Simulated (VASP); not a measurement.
Set up this calculation in VASP 6.6.1, as the native input.

```
Task                   : single point
Functional             : PBE
Dispersion             : D3(BJ)
Potentials or basis    : VASP PAW PBE potentials, release 64 (C)
Cutoff                 : 520 eV
k mesh                 : 18 × 18 × 2
Occupations            : gaussian, width 0.15 eV
Spin                   : no spin polarisation
Dipole correction      : no
Further INCAR settings : ALGO = Normal; EDIFF = 1e-06; NBANDS = 36
```

The structure of C lies in POSCAR:

```
C
1.0
    2.4648840281      0.0000000000      0.0000000000
   -1.2324420141      2.1346521857      0.0000000000
    0.0000000000      0.0000000000     20.6060947640
C
12
Direct
    0.7072365267      0.3739031934      0.9519899901
    0.6666666667      0.3333333333      0.4520101828
    0.6666666667      0.3333333333      0.7793231472
    0.6666666667      0.3333333333      0.2793433400
    0.0000000000      0.0000000000      0.6156666650
    0.3333333333      0.6666666667      0.2793231472
    0.0000000000      0.0000000000      0.1156666650
    0.6666666667      0.3333333333      0.6156666650
    0.3333333333      0.6666666667      0.7793433400
    0.3333333333      0.6666666667      0.1156666650
    0.3333333333      0.6666666667      0.4519899901
    0.3333333333      0.6666666667      0.9520101828
```

This cell differs from its parent crystal: atom 1 (C) moved -0.100 Å towards its neighbour atom 1 (C) at 2.465 Å.

The input as run:

INCAR

```
  PREC = Accurate
  ENCUT = 520
  EDIFF = 1E-6
  ISMEAR = 0
  SIGMA = 0.15
  LREAL = F
  LASPH = T
  NELM = 100
  ALGO = Normal
  ISIF = 2
  LWAVE = F
  LCHARG = T
  GGA = PE
  IVDW = 12
  LELF = T
  LVHAR = T
  NBANDS = 36
```

KPOINTS

```
regular mesh
0
Gamma
  18 18 2
```

Potentials or basis: VASP PAW PBE potentials, release 64 (C).

The run is started by

```sh
$ cat potpaw_PBE.64/C/POTCAR > POTCAR
$ mpirun -np 1 vasp_std > vasp.out
```

Results of the run:

```json
{"Pressure": "1.2 GPa", "Largest force": "5.435 eV/Å", "Band gap on the k mesh": "zero (filled and empty bands touch)", "Dispersion energy per atom": "-0.152 eV"}
```

Caveat: the cell differs from its parent crystal (atom 1 (C) moved -0.100 Å towards its neighbour atom 1 (C) at 2.465 Å); forces of over 1 eV/Å act on the atoms, so gaps and moduli don't describe the material at rest.

Run time: 9 min on 1 thread of Intel(R) Xeon(R) 6975P-C (Granite Rapids), with other jobs on the host, peak memory 0.82 GiB.
